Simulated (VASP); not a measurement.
# GaIr (Amm2) in VASP: notebook

The runs below take GaIr through single point, with LDA.

Program: VASP 6.6.1. These are calculated values, not measurements. Logs are shortened: lines on timing, memory, paths and dates and some standing lists are left out, and cuts for length are marked.

**1. The cell of the first run**

It takes space group Amm2 (No. 38, orthorhombic). Conventional cell: a = 3.004 Å, b = 4.248 Å, c = 4.248 Å, α = 90.00°, β = 90.00°, γ = 90.00°. Within 3.1 Å of Ga (site symmetry mm2) lie 8 Ir at 2.27 to 2.96 Å and 6 Ga at 3.00 Å. Within 3.1 Å of Ir (site symmetry mm2) lie 8 Ga at 2.27 to 2.96 Å and 6 Ir at 3.00 Å.

**2. Single point, LDA (atom 2 (Ir) moved by (-0.300, -0.300) A along y and z)**

Contents of INCAR:

```
ALGO = Normal ; EDIFF = 1E-6
ENCUT = 520 ; GGA = CA
ISIF = 2 ; ISMEAR = 0
LASPH = True ; LCHARG = False
LREAL = False ; LWAVE = False
NBANDS = 18 ; NELM = 100
PREC = Accurate ; SIGMA = 0.15
```

Contents of KPOINTS:

```
k-points
0
Gamma
  16 16 16
```

Contents of POSCAR:

```
GaIr
1.0
    3.0040000000      0.0000000000      0.0000000000
    0.0000000000      3.0040000000      0.0000000000
    0.0000000000      0.0000000000      3.0040000000
Ga Ir
1 1
Direct
    0.0000000000      0.0000000000      0.0000000000
    0.5000000000      0.4001331558      0.4001331558
```

Potentials or basis: VASP PAW LDA potentials, release 64 (Ga_d, Ir).

Run with:

```bash
> cat potpaw_LDA.64/Ga_d/POTCAR potpaw_LDA.64/Ir/POTCAR > POTCAR
> mpirun -np 1 vasp_std > vasp.out
```

OUTCAR:

```text
EDIFF = 1E-6
   ENCUT = 520
   GGA = CA
   ISIF = 2
   ISMEAR = 0
   LASPH = True
   LREAL = False
   NELM = 100
   PREC = Accurate

 ion  position               nearest neighbor table
   1  0.000  0.000  0.000-   2 2.27   2 2.27   2 2.64   2 2.64   2 2.64   2 2.64   2 2.96   2 2.96

   2  0.500  0.400  0.400-   1 2.27   1 2.27   1 2.64   1 2.64   1 2.64   1 2.64   1 2.96   1 2.96

  LATTYP: Found a simple cubic cell.
 ALAT       =     3.0040000000

  Lattice vectors:

 A1 = (   3.0040000000,   0.0000000000,   0.0000000000)
 A2 = (   0.0000000000,   3.0040000000,   0.0000000000)
 A3 = (   0.0000000000,   0.0000000000,   3.0040000000)

Analysis of symmetry for initial positions (statically):
=====================================================================
 Subroutine PRICEL returns:
 Original cell was already a primitive cell.

 Routine SETGRP: Setting up the symmetry group for a
 simple cubic supercell.

 Subroutine GETGRP returns: Found  4 space group operations
 (whereof  4 operations were pure point group operations)
 out of a pool of 48 trial point group operations.

The static configuration has the point symmetry C_2v.

Analysis of symmetry for dynamics (positions and initial velocities):
=====================================================================
 Subroutine PRICEL returns:
 Original cell was already a primitive cell.

 Routine SETGRP: Setting up the symmetry group for a
 simple cubic supercell.

 Subroutine GETGRP returns: Found  4 space group operations
 (whereof  4 operations were pure point group operations)
 out of a pool of 48 trial point group operations.

The dynamic configuration has the point symmetry C_2v.

 Subroutine INISYM returns: Found  4 space group operations
 (whereof  4 operations are pure point group operations),
 and found     1 'primitive' translations

----------------------------------------------------------------------------------------

                                     Primitive cell

  volume of cell :      27.1081

  direct lattice vectors                    reciprocal lattice vectors
     3.004000000  0.000000000  0.000000000     0.332889481  0.000000000  0.000000000
     0.000000000  3.004000000  0.000000000     0.000000000  0.332889481  0.000000000
     0.000000000  0.000000000  3.004000000     0.000000000  0.000000000  0.332889481

  length of vectors
[... 80 lines left out ...]
   ENCUT  =  520.0 eV  38.22 Ry    6.18 a.u.   5.59  5.59  5.59*2*pi/ulx,y,z
   NELM   =    100;   NELMIN=  2; NELMDL= -5     # of ELM steps
   EDIFF  = 0.1E-05   stopping-criterion for ELM
   LREAL  =      F    real-space projection
   EDIFFG = 0.1E-04   stopping-criterion for IOM
   NSW    =      0    number of steps for IOM
   IBRION =     -1    ionic relax: 0-MD 1-quasi-New 2-CG
   NFREE  =      0    steps in history (QN), initial steepest desc. (CG)
   ISIF   =      2    stress and relaxation
   ISYM   =      2    0-nonsym 1-usesym 2-fastsym
   POTIM  = 0.5000    time-step for ionic-motion
   TEBEG  =    0.0;   TEEND  =   0.0 temperature during run
   PSTRESS=    0.0 pullay stress
   NELECT =      22.0000    total number of electrons
   NUPDOWN=      -1.0000    fix difference up-down
   EMIN   =  10.00;   EMAX   =-10.00  energy-range for DOS
   EFERMI =   0.00;   METHOD = LEGACY
   ISMEAR =     0;   SIGMA  =   0.15  broadening in eV -4-tet -1-fermi 0-gaus
   EFERMI_NEDOS =   21; number of points for ismear=-14 and -15
   IALGO  =     38    algorithm
   IMIX   =      4    mixing-type and parameters
     AMIX     =   0.40;   BMIX     =  1.00
     AMIX_MAG =   1.60;   BMIX_MAG =  1.00
  volume/ion in A,a.u.               =      13.55        91.47
  Fermi-wavevector in a.u.,A,eV,Ry     =   1.527035  2.885679 31.726574  2.331837
  Thomas-Fermi vector in A             =   2.634987
   LORBIT       =      0    0 simple, 1 ext, 2 COOP (PROOUT), +10 PAW based schemes
   GGA     = CA    functional components
   LHFCALC =     F    Hartree Fock is set to
   AEXX    =    0.0000 exact exchange contribution
   IVDW    =     0    specifies the selected vdW correction
   LEPSILON=     F    determine dielectric tensor
   LRPA    =     F    only Hartree local field effects (RPA)
 non-spin polarized calculation
 Gauss-broadening in eV      SIGMA  =   0.15
  energy-cutoff  :      520.00
  volume of cell :       27.11
 maximum number of plane-waves:       743
   NGX = 11   NGY = 11   NGZ = 11

 number of electron      22.0000007 magnetization

 Free energy of the ion-electron system (eV)
  ---------------------------------------------------
  ext. energy  EPLUGINS =         0.00000000
  ---------------------------------------------------
  free energy    TOTEN  =       -14.05498297 eV

  energy without entropy =      -14.04876390  energy(sigma->0) =      -14.05187344

 E-fermi :   9.9447     XC(G=0): -13.7220

 val. band max:        9.9359039075   @ k =   0.0000  -0.4375   0.4375
 cond. band min:       9.9461417779   @ k =   0.3750   0.5000   0.3750
 fundamental gap:      0.0102378704
 Fermi energy:         9.9446678843

 k-point     1 :       0.0000    0.0000    0.0000
  band No.  band energies     occupation
      1      -5.7994      2.00000
      2      -5.7664      2.00000
      3      -5.6067      2.00000
      4      -5.4968      2.00000
      5      -5.4519      2.00000
      6      -3.0350      2.00000
[... 481 lines left out ...]
      5      -5.4534      2.00000
      6      -2.6484      2.00000
[... 10 lines left out ...]
     17      23.3191      0.00000
     18      28.3888      0.00000

 [... further k-points ...]

------------------------ aborting loop because EDIFF is reached ----------------------------------------

  FORCE on cell =-STRESS in cart. coord.  units (eV):
  Direction    XX          YY          ZZ          XY          YZ          ZX
  --------------------------------------------------------------------------------------
  -------------------------------------------------------------------------------------
  Total        4.6268959      2.4884140      2.4884140      0.0000000      3.4133848      0.0000000
  in kB      273.4642263    147.0731650    147.0731650      0.0000000    201.7418753      0.0000000
  external PRESSURE =     189.2035188 kB  Pullay stress =       0.0000000 kB

 VOLUME and BASIS-vectors are now :
 -----------------------------------------------------------------------------
  energy-cutoff  :      520.00
  volume of cell :       27.11
      direct lattice vectors                 reciprocal lattice vectors
     3.004000000  0.000000000  0.000000000     0.332889481  0.000000000  0.000000000
     0.000000000  3.004000000  0.000000000     0.000000000  0.332889481  0.000000000
     0.000000000  0.000000000  3.004000000     0.000000000  0.000000000  0.332889481

 POSITION                                       TOTAL-FORCE (eV/Angst)
 -----------------------------------------------------------------------------------
      0.00000      0.00000      0.00000         0.000000     -2.952349     -2.952349
      1.50200      1.20200      1.20200         0.000000      2.952349      2.952349
 -----------------------------------------------------------------------------------
    total drift:                                0.000000     -0.000182     -0.000182

  FREE ENERGIE OF THE ION-ELECTRON SYSTEM (eV)
  ---------------------------------------------------
  free  energy   TOTEN  =       -14.0549829728 eV

  energy  without entropy=      -14.0487639035  energy(sigma->0) =      -14.05187344
```

OSZICAR:

```text
N       E                     dE             d eps       ncg     rms          rms(c)
DAV:   1     0.130792019238E+03    0.13079E+03   -0.11213E+04 26588   0.212E+03
DAV:   2    -0.610575935538E+01   -0.13690E+03   -0.13076E+03 23766   0.369E+02
DAV:   3    -0.144739766303E+02   -0.83682E+01   -0.82901E+01 27100   0.858E+01
DAV:   4    -0.145955540721E+02   -0.12158E+00   -0.12149E+00 27390   0.102E+01
DAV:   5    -0.145982967161E+02   -0.27426E-02   -0.27424E-02 29526   0.144E+00    0.143E+01
DAV:   6    -0.141593538606E+02    0.43894E+00   -0.11237E+00 26030   0.989E+00    0.512E+00
DAV:   7    -0.140761931758E+02    0.83161E-01   -0.11223E-01 35202   0.651E+00    0.280E+00
DAV:   8    -0.140562679175E+02    0.19925E-01   -0.30808E-02 32790   0.149E+00    0.363E-01
DAV:   9    -0.140550079905E+02    0.12599E-02   -0.25952E-03 30616   0.826E-01    0.430E-02
DAV:  10    -0.140549874614E+02    0.20529E-04   -0.22902E-04 34866   0.254E-01    0.287E-02
DAV:  11    -0.140549830900E+02    0.43715E-05   -0.17890E-05 30894   0.618E-02    0.565E-03
DAV:  12    -0.140549829728E+02    0.11717E-06   -0.15986E-06 18992   0.144E-02
   1 F= -.14054983E+02 E0= -.14051873E+02  d E =-.621907E-02
```

stdout:

```text
POSCAR found type information on POSCAR GaIr
 POSCAR found :  2 types and       2 ions
 scaLAPACK will be used
 LDA part: xc-table for (Slater(with rela. corr.)+CA(PZ))
 , standard interpolation
 POSCAR, INCAR and KPOINTS ok, starting setup
 FFT: planning ... GRIDC
 FFT: planning ... GRID_SOFT
 FFT: planning ... GRID
 WAVECAR not read
 entering main loop
```

It took 69 s on 1 thread of Intel Xeon 6975P-C (Granite Rapids), shared host; peak memory 0.41 GiB.

Results:

```
Free energy            : -14.0550 eV
Pressure               : 18.9 GPa
Largest force          : 4.175 eV/Å
Band gap on the k mesh : zero (bands 11 and 12 overlap by 1.00 eV)
```

Forces on the atoms (eV/Å):
```
Ga   0.000 -2.952 -2.952
Ir   0.000  2.952  2.952
```

Stress tensor (GPa, compression positive):
```
27.35  0.00  0.00
 0.00 14.71 20.17
 0.00 20.17 14.71
```

Levels at points of the mesh, in eV from the Fermi level:
| k point | band 8 | band 9 | band 10 | band 11 | band 12 | band 13 | band 14 | band 15 |
| --- | --- | --- | --- | --- | --- | --- | --- | --- |
| (0.00, 0.00, 0.00) | -5.44 | -1.78 | -1.58 | -1.52 | 4.15 | 4.65 | 4.68 | 8.86 |
| (0.50, 0.00, 0.00) | -4.88 | -3.74 | -3.42 | -1.33 | 0.09 | 7.22 | 8.90 | 10.96 |
| (0.00, 0.50, 0.00) | -4.99 | -3.79 | -3.40 | -1.45 | 0.34 | 7.83 | 10.02 | 10.27 |
| (0.50, 0.50, 0.00) | -3.88 | -3.36 | -2.47 | -2.16 | -0.28 | 2.85 | 3.31 | 9.45 |
| (0.00, 0.50, 0.50) | -3.41 | -3.01 | -2.68 | -2.64 | -0.22 | 2.72 | 3.58 | 9.11 |
| (0.50, 0.50, 0.50) | -6.63 | -1.35 | -0.19 | -0.12 | 2.90 | 2.99 | 3.68 | 6.51 |

Caveat: the cell differs from its parent crystal (atom 2 (Ir) moved by (-0.300, -0.300) A along y and z); the stress differs along the axes, from 15 to 27 GPa; spin-orbit coupling is left out, which moves the levels of the heavy elements; forces of over 1 eV/Å act on the atoms, so gaps and moduli don't describe the material at rest.

**3. Single point, LDA (atom 2 (Ir) moved by (-0.600, -0.600) A along y and z)**

Contents of INCAR:

```
  PREC = Accurate
  ENCUT = 520
  EDIFF = 1E-6
  ISMEAR = 0
  SIGMA = 0.15
  LREAL = F
  LASPH = T
  NELM = 100
  ALGO = Normal
  ISIF = 2
  LWAVE = F
  LCHARG = F
  NBANDS = 18
```

Contents of KPOINTS:

```
regular mesh
0
Gamma
  16 16 16
```

POSCAR, as its differences from that of step 2:

```diff
@@ -9,2 +9,2 @@
     0.0000000000      0.0000000000      0.0000000000
-    0.5000000000      0.4001331558      0.4001331558
+    0.5000000000      0.3002663116      0.3002663116
```

Potentials or basis: VASP PAW LDA potentials, release 64 (Ga_d, Ir).

Run with:

```bash
> cat potpaw_LDA.64/Ga_d/POTCAR potpaw_LDA.64/Ir/POTCAR > POTCAR
> mpirun -np 1 vasp_std > vasp.out
```

OUTCAR:

```text
PREC = Accurate
   ENCUT = 520
   EDIFF = 1E-6
   ISMEAR = 0
   LREAL = F
   LASPH = T
   NELM = 100
   ISIF = 2

 ion  position               nearest neighbor table
   1  0.000  0.000  0.000-   2 1.97   2 1.97   2 2.74   2 2.74   2 2.74   2 2.74
   2  0.500  0.300  0.300-   1 1.97   1 1.97   1 2.74   1 2.74   1 2.74   1 2.74

  LATTYP: Found a simple cubic cell.
 ALAT       =     3.0040000000

  Lattice vectors:

 A1 = (   3.0040000000,   0.0000000000,   0.0000000000)
 A2 = (   0.0000000000,   3.0040000000,   0.0000000000)
 A3 = (   0.0000000000,   0.0000000000,   3.0040000000)

Analysis of symmetry for initial positions (statically):
=====================================================================
 Subroutine PRICEL returns:
 Original cell was already a primitive cell.

 Routine SETGRP: Setting up the symmetry group for a
 simple cubic supercell.

 Subroutine GETGRP returns: Found  4 space group operations
 (whereof  4 operations were pure point group operations)
 out of a pool of 48 trial point group operations.

The static configuration has the point symmetry C_2v.

Analysis of symmetry for dynamics (positions and initial velocities):
=====================================================================
 Subroutine PRICEL returns:
 Original cell was already a primitive cell.

 Routine SETGRP: Setting up the symmetry group for a
 simple cubic supercell.

 Subroutine GETGRP returns: Found  4 space group operations
 (whereof  4 operations were pure point group operations)
 out of a pool of 48 trial point group operations.

The dynamic configuration has the point symmetry C_2v.

 Subroutine INISYM returns: Found  4 space group operations
 (whereof  4 operations are pure point group operations),
 and found     1 'primitive' translations
[... 107 lines left out ...]
   NUPDOWN=      -1.0000    fix difference up-down
   EMIN   =  10.00;   EMAX   =-10.00  energy-range for DOS
   EFERMI =   0.00;   METHOD = LEGACY
   ISMEAR =     0;   SIGMA  =   0.15  broadening in eV -4-tet -1-fermi 0-gaus
   EFERMI_NEDOS =   21; number of points for ismear=-14 and -15
   IALGO  =     38    algorithm
   IMIX   =      4    mixing-type and parameters
     AMIX     =   0.40;   BMIX     =  1.00
     AMIX_MAG =   1.60;   BMIX_MAG =  1.00
  volume/ion in A,a.u.               =      13.55        91.47
  Fermi-wavevector in a.u.,A,eV,Ry     =   1.527035  2.885679 31.726574  2.331837
  Thomas-Fermi vector in A             =   2.634987
   LORBIT       =      0    0 simple, 1 ext, 2 COOP (PROOUT), +10 PAW based schemes
   GGA     = CA    functional components
   LHFCALC =     F    Hartree Fock is set to
   AEXX    =    0.0000 exact exchange contribution
   IVDW    =     0    specifies the selected vdW correction
   LEPSILON=     F    determine dielectric tensor
   LRPA    =     F    only Hartree local field effects (RPA)
 non-spin polarized calculation
 Gauss-broadening in eV      SIGMA  =   0.15
  energy-cutoff  :      520.00
  volume of cell :       27.11
 maximum number of plane-waves:       743
   NGX = 11   NGY = 11   NGZ = 11

 number of electron      22.0000007 magnetization

 Free energy of the ion-electron system (eV)
  ---------------------------------------------------
  ext. energy  EPLUGINS =         0.00000000
  ---------------------------------------------------
  free energy    TOTEN  =       -10.17901170 eV

  energy without entropy =      -10.17212110  energy(sigma->0) =      -10.17556640

 E-fermi :   9.5871     XC(G=0): -13.5472

 val. band max:        9.5850377826   @ k =   0.5000   0.5000   0.3750
 cond. band min:       9.5885892230   @ k =   0.5000   0.1875   0.1875
 fundamental gap:      0.0035514404
 Fermi energy:         9.5871417122

 k-point     1 :       0.0000    0.0000    0.0000
  band No.  band energies     occupation
      1      -6.4280      2.00000
      2      -6.3375      2.00000
      3      -6.1274      2.00000
      4      -5.8941      2.00000
      5      -5.8261      2.00000
      6      -3.0111      2.00000
[... 481 lines left out ...]
      5      -5.8378      2.00000
      6      -2.6442      2.00000
[... 10 lines left out ...]
     17      22.9420      0.00000
     18      28.5611      0.00000

 [... further k-points ...]

------------------------ aborting loop because EDIFF is reached ----------------------------------------

  FORCE on cell =-STRESS in cart. coord.  units (eV):
  Direction    XX          YY          ZZ          XY          YZ          ZX
  --------------------------------------------------------------------------------------
  -------------------------------------------------------------------------------------
  Total       27.2937111      8.7046043      8.7046043     -0.0000000     10.3466783      0.0000000
  in kB     1613.1449293    514.4697363    514.4697363     -0.0000000    611.5215199      0.0000000
  external PRESSURE =     880.6948006 kB  Pullay stress =       0.0000000 kB

 VOLUME and BASIS-vectors are now :
 -----------------------------------------------------------------------------
  energy-cutoff  :      520.00
  volume of cell :       27.11
      direct lattice vectors                 reciprocal lattice vectors
     3.004000000  0.000000000  0.000000000     0.332889481  0.000000000  0.000000000
     0.000000000  3.004000000  0.000000000     0.000000000  0.332889481  0.000000000
     0.000000000  0.000000000  3.004000000     0.000000000  0.000000000  0.332889481

 POSITION                                       TOTAL-FORCE (eV/Angst)
 -----------------------------------------------------------------------------------
      0.00000      0.00000      0.00000         0.000000    -10.885724    -10.885724
      1.50200      0.90200      0.90200         0.000000     10.885724     10.885724
 -----------------------------------------------------------------------------------
    total drift:                                0.000000      0.000308      0.000308

  FREE ENERGIE OF THE ION-ELECTRON SYSTEM (eV)
  ---------------------------------------------------
  free  energy   TOTEN  =       -10.1790117025 eV

  energy  without entropy=      -10.1721210973  energy(sigma->0) =      -10.17556640
```

Wall time 65 s (1 thread of Intel Xeon 6975P-C (Granite Rapids), shared host); peak memory 0.41 GiB.

Results:

```
Free energy            : -10.1790 eV
Pressure               : 88.1 GPa
Largest force          : 15.395 eV/Å
Band gap on the k mesh : zero (bands 11 and 12 overlap by 1.36 eV)
```

Forces in eV/Å, atoms in the order of the input:
```
Ga    0.000 -10.886 -10.886
Ir    0.000  10.886  10.886
```

Stress tensor (GPa, compression positive):
```
161.31   0.00   0.00
  0.00  51.45  61.15
  0.00  61.15  51.45
```

Levels at points of the mesh, in eV from the Fermi level:
```tsv
k point	band 8	band 9	band 10	band 11	band 12	band 13	band 14	band 15
(0.00, 0.00, 0.00)	-5.75	-2.19	-1.52	-1.12	5.26	6.81	7.01	8.02
(0.50, 0.00, 0.00)	-4.45	-3.46	-2.83	-1.06	-0.28	5.94	7.70	11.20
(0.00, 0.50, 0.00)	-5.07	-3.80	-2.53	-1.41	0.77	7.70	10.21	10.30
(0.50, 0.50, 0.00)	-4.20	-2.93	-2.04	-1.13	-0.32	2.90	3.42	10.44
(0.00, 0.50, 0.50)	-3.52	-3.09	-2.42	-1.47	0.01	2.77	4.40	11.37
(0.50, 0.50, 0.50)	-5.93	-0.41	-0.39	0.07	2.45	2.52	4.20	6.89
```

Caveat: the cell differs from its parent crystal (atom 2 (Ir) moved by (-0.600, -0.600) A along y and z); the stress differs along the axes, from 51 to 161 GPa; spin-orbit coupling is left out, which moves the levels of the heavy elements; forces of over 1 eV/Å act on the atoms, so gaps and moduli don't describe the material at rest.
